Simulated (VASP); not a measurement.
# CuO (C2/c) in VASP: notebook, part 2 of 2

VASP 6.6.1. The steps go on from the part before.

### Step 3. Single point, PBE

This run uses another cell than the first one, of 10.13 Å³/atom.

Contents of INCAR:

```
SYSTEM = CuO
PREC     = Accurate       ! precision mode
ENCUT    = 820            ! plane-wave cutoff, eV
EDIFF    = 1E-6           ! SCF threshold, eV
ISMEAR   = 0              ! smearing method
SIGMA    = 0.028999999999999998 ! smearing width, eV
LREAL    = .FALSE.        ! projectors in reciprocal space
LASPH    = .TRUE.         ! aspherical terms in the spheres
NELM     = 120            ! most SCF steps
ALGO     = Normal         ! electronic algorithm
ISIF     = 2              ! what is computed and relaxed
LWAVE    = .FALSE.        ! write WAVECAR
LCHARG   = .TRUE.         ! write CHGCAR
GGA      = PE             ! functional
LELF     = .TRUE.         ! ELF
LVHAR    = .TRUE.       
NBANDS   = 33             ! bands
GGA_COMPAT= .FALSE.
```

Contents of KPOINTS:

```
regular mesh
0
G
  10 10 5
  0 0 0
```

Contents of POSCAR:

```
CuO
1.0
    2.3418500000     -1.7113000000      0.0000000000
    2.3418500000      1.7113000000      0.0000000000
   -0.8500274268      0.0000000000      5.0578693947
Cu O
2 2
Direct
    0.5000000000      0.0000000000      0.5000000000
    0.0000000000      0.5000000000      0.0000000000
    0.4184000000      0.5816000000      0.7500000000
    0.5816000000      0.4184000000      0.2500000000
```

Potentials or basis: VASP PAW PBE potentials, release 64 (Cu_sv_GW, O).

On the command line:

```bash
> cat potpaw_PBE.64/Cu_sv_GW/POTCAR potpaw_PBE.64/O/POTCAR > POTCAR
> mpirun -np 1 vasp_std > vasp.out
```

OUTCAR:

```text
SYSTEM = CuO
   PREC = Accurate
   ENCUT = 820
   EDIFF = 1E-6
   ISMEAR = 0
   LREAL = .FALSE.
   LASPH = .TRUE.
   NELM = 120
   ISIF = 2
   GGA = PE

 ion  position               nearest neighbor table
   1  0.500  0.000  0.500-   3 1.95   4 1.95   4 1.96   3 1.96
   2  0.000  0.500  0.000-   4 1.95   3 1.95   4 1.96   3 1.96
   3  0.418  0.582  0.750-   2 1.95   1 1.95   2 1.96   1 1.96
   4  0.582  0.418  0.250-   1 1.95   2 1.95   2 1.96   1 1.96

  LATTYP: Found a base centered monoclinic cell.
 ALAT       =     4.6837000000
 B/A-ratio  =     0.7307470589
 C/A-ratio  =     1.0950317057
 COS(beta)  =    -0.1657361228

  Lattice vectors:

 A1 = (   2.3418500000,  -1.7113000000,   0.0000000000)
 A2 = (   2.3418500000,   1.7113000000,   0.0000000000)
 A3 = (  -0.8500274268,   0.0000000000,   5.0578693947)

Analysis of symmetry for initial positions (statically):
=====================================================================
 Subroutine PRICEL returns:
 Original cell was already a primitive cell.

 Routine SETGRP: Setting up the symmetry group for a
 base centered monoclinic supercell.

 Subroutine GETGRP returns: Found  4 space group operations
 (whereof  2 operations were pure point group operations)
 out of a pool of  4 trial point group operations.

The static configuration has the point symmetry S_2 .
 The point group associated with its full space group is C_2h.

Analysis of symmetry for dynamics (positions and initial velocities):
=====================================================================
 Subroutine PRICEL returns:
 Original cell was already a primitive cell.

 Routine SETGRP: Setting up the symmetry group for a
 base centered monoclinic supercell.

 Subroutine GETGRP returns: Found  4 space group operations
 (whereof  2 operations were pure point group operations)
 out of a pool of  4 trial point group operations.

The dynamic configuration has the point symmetry S_2 .
 The point group associated with its full space group is C_2h.

 Subroutine INISYM returns: Found  4 space group operations
[... 122 lines left out ...]
  volume/ion in A,a.u.               =      10.13        68.39
  Fermi-wavevector in a.u.,A,eV,Ry     =   1.755647  3.317692 41.937193  3.082297
  Thomas-Fermi vector in A             =   2.825352
   LORBIT       =      0    0 simple, 1 ext, 2 COOP (PROOUT), +10 PAW based schemes
   GGA     = PE    functional components
   LHFCALC =     F    Hartree Fock is set to
   AEXX    =    0.0000 exact exchange contribution
   IVDW    =     0    specifies the selected vdW correction
   LEPSILON=     F    determine dielectric tensor
   LRPA    =     F    only Hartree local field effects (RPA)
 non-spin polarized calculation
 Gauss-broadening in eV      SIGMA  =   0.03
  energy-cutoff  :      820.00
  volume of cell :       40.54
 maximum number of plane-waves:      2181
   NGX = 13   NGY = 13   NGZ = 23

 number of electron      49.9999994 magnetization

 Free energy of the ion-electron system (eV)
  ---------------------------------------------------
  ext. energy  EPLUGINS =         0.00000000
  ---------------------------------------------------
  free energy    TOTEN  =       -19.68937629 eV

  energy without entropy =      -19.68829934  energy(sigma->0) =      -19.68883782

 E-fermi :   5.7481     XC(G=0): -12.2860

 val. band max:        5.7424501037   @ k =  -0.4000   0.2000   0.4000
 cond. band min:       5.7586943085   @ k =   0.5000  -0.0000   0.0000
 fundamental gap:      0.0162442048
 Fermi energy:         5.7480968232

 k-point     1 :       0.0000    0.0000    0.0000
  band No.  band energies     occupation
      1    -106.8535      2.00000
      2    -106.8529      2.00000
      3     -64.3819      2.00000
      4     -64.3818      2.00000
      5     -64.3522      2.00000
      6     -64.3435      2.00000
[... 853 lines left out ...]
     32      19.0684      0.00000
     33      20.1393      0.00000

 [... further k-points ...]

------------------------ aborting loop because EDIFF is reached ----------------------------------------

  FORCE on cell =-STRESS in cart. coord.  units (eV):
  Direction    XX          YY          ZZ          XY          YZ          ZX
  --------------------------------------------------------------------------------------
  -------------------------------------------------------------------------------------
  Total        1.1658343      1.5136156      0.9800322      0.0000000      0.0000000     -0.3163528
  in kB       46.0749208     59.8195780     38.7318384      0.0000000      0.0000000    -12.5025752
  external PRESSURE =      48.2087791 kB  Pullay stress =       0.0000000 kB

 VOLUME and BASIS-vectors are now :
 -----------------------------------------------------------------------------
  energy-cutoff  :      820.00
  volume of cell :       40.54
      direct lattice vectors                 reciprocal lattice vectors
     2.341850000 -1.711300000  0.000000000     0.213506416 -0.292175539  0.035881968
     2.341850000  1.711300000  0.000000000     0.213506416  0.292175539  0.035881968
    -0.850027427  0.000000000  5.057869395     0.000000000  0.000000000  0.197711709

 POSITION                                       TOTAL-FORCE (eV/Angst)
 -----------------------------------------------------------------------------------
      0.74591     -0.85565      2.52893        -0.000000      0.000000     -0.000000
      1.17092      0.85565      0.00000        -0.000000      0.000000     -0.000000
      1.70433      0.27928      3.79340        -0.000000     -0.253408     -0.000000
      2.12934     -0.27928      1.26447         0.000000      0.253408      0.000000
 -----------------------------------------------------------------------------------
    total drift:                                0.000000      0.000000      0.000000

  FREE ENERGIE OF THE ION-ELECTRON SYSTEM (eV)
  ---------------------------------------------------
  free  energy   TOTEN  =       -19.6893762938 eV

  energy  without entropy=      -19.6882993414  energy(sigma->0) =      -19.68883782
```

stdout:

```text
POSCAR found type information on POSCAR CuO
 POSCAR found :  2 types and       4 ions
 scaLAPACK will be used
 LDA part: xc-table for (Slater+PW92), standard interpolation
 POSCAR, INCAR and KPOINTS ok, starting setup
 FFT: planning ... GRIDC
 FFT: planning ... GRID_SOFT
 FFT: planning ... GRID
 WAVECAR not read
 entering main loop
```

Wall time 3 min (1 thread of Intel Xeon 6975P-C (Granite Rapids), shared host); peak memory 0.46 GiB.

Results:

```yaml
Free_energy: -19.6894 eV
Pressure: 4.8 GPa
Largest_force: 0.253 eV/Å
Band_gap_on_the_k_mesh: zero (bands 25 and 26 overlap by 0.60 eV)
```

Forces on the atoms (eV/Å):
```
Cu   0.000  0.000  0.000
Cu   0.000  0.000  0.000
O    0.000 -0.253  0.000
O    0.000  0.253  0.000
```

Caveat: the cell stands under pressure; semilocal functionals often make such compounds metallic where correlation or magnetic order opens a gap, which also shifts bond lengths.
